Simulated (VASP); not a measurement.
Here is a VASP 6.6.1 calculation.

File INCAR:

```
  ALGO = Normal
  DIPOL = 0.5 0.5 0.500
  EDIFF = 1E-7
  EDIFFG = -0.006
  ENCUT = 520
  GGA = PE
  GGA_COMPAT = False
  IBRION = 2
  IDIPOL = 3
  ISIF = 2
  ISMEAR = 0
  IVDW = 13
  LASPH = True
  LCHARG = False
  LDIPOL = True
  LREAL = False
  LWAVE = False
  NELM = 120
  NELMDL = -8
  NELMIN = 4
  NSW = 90
  PREC = Accurate
  SIGMA = 0.04
```

Contents of KPOINTS:

```
k-points
0
Gamma
  12 12 1
```

POSCAR

```
GaBPN
1.0
    3.2021621036      0.0000000000      0.0000000000
   -1.6010810518      2.7731537366      0.0000000000
    0.0000000000      0.0000000000     18.2000000000
Ga N B P
1 1 1 1
Selective dynamics
Direct
    0.3333330000      0.6666670000      0.4120879121  F F T
    0.6666670000      0.3333330000      0.4120879121  T T T
    0.0000000000      0.0000000000      0.5879120879  F F T
    0.6666670000      0.3333330000      0.5879120879  T T T
```

Potentials or basis: VASP PAW PBE potentials, release 64 (Ga_d, N, B, P).

Launch:

```sh
$ cat potpaw_PBE.64/Ga_d/POTCAR potpaw_PBE.64/N/POTCAR potpaw_PBE.64/B/POTCAR potpaw_PBE.64/P/POTCAR > POTCAR
$ mpirun -np 1 vasp_std > vasp.out
```

**Question.** What does it give for the energy gained by relaxing?

**Answer.** 13.7 meV/atom.

**Question.** Estimate the band gap on the k mesh.

**Answer.** 0.59 eV.

**Question.** Estimate the dispersion energy per atom.

**Answer.** -0.213 eV.

Step by step:
| step | energy change (eV) | largest force on free atoms (eV/Å) | pressure (GPa) |
| --- | --- | --- | --- |
| 1 | 0.0000 | 0.2354 | -0.03 |
| 2 | -0.0052 | 0.1965 | -0.05 |
| 3 | -0.0178 | 0.1629 | -0.10 |
| 4 | -0.0302 | 0.2914 | -0.19 |
| 5 | -0.0377 | 0.2134 | -0.19 |
| 6 | -0.0494 | 0.0861 | -0.22 |
| 7 | -0.0499 | 0.1303 | -0.23 |
| 8 | -0.0522 | 0.0945 | -0.24 |
| 9 | -0.0548 | 0.0248 | -0.27 |
| 10 | -0.0548 | 0.0242 | -0.28 |
| 11 | -0.0549 | 0.0030 | -0.28 |

Caveat: semilocal functionals underestimate gaps, and a narrow one can read as zero.

Run time: the PBE+D4 relaxation behind this (4 atoms in its input) needed 16 min of wall time on one MPI rank of virtual AMD Turin. The host was shared with other jobs.
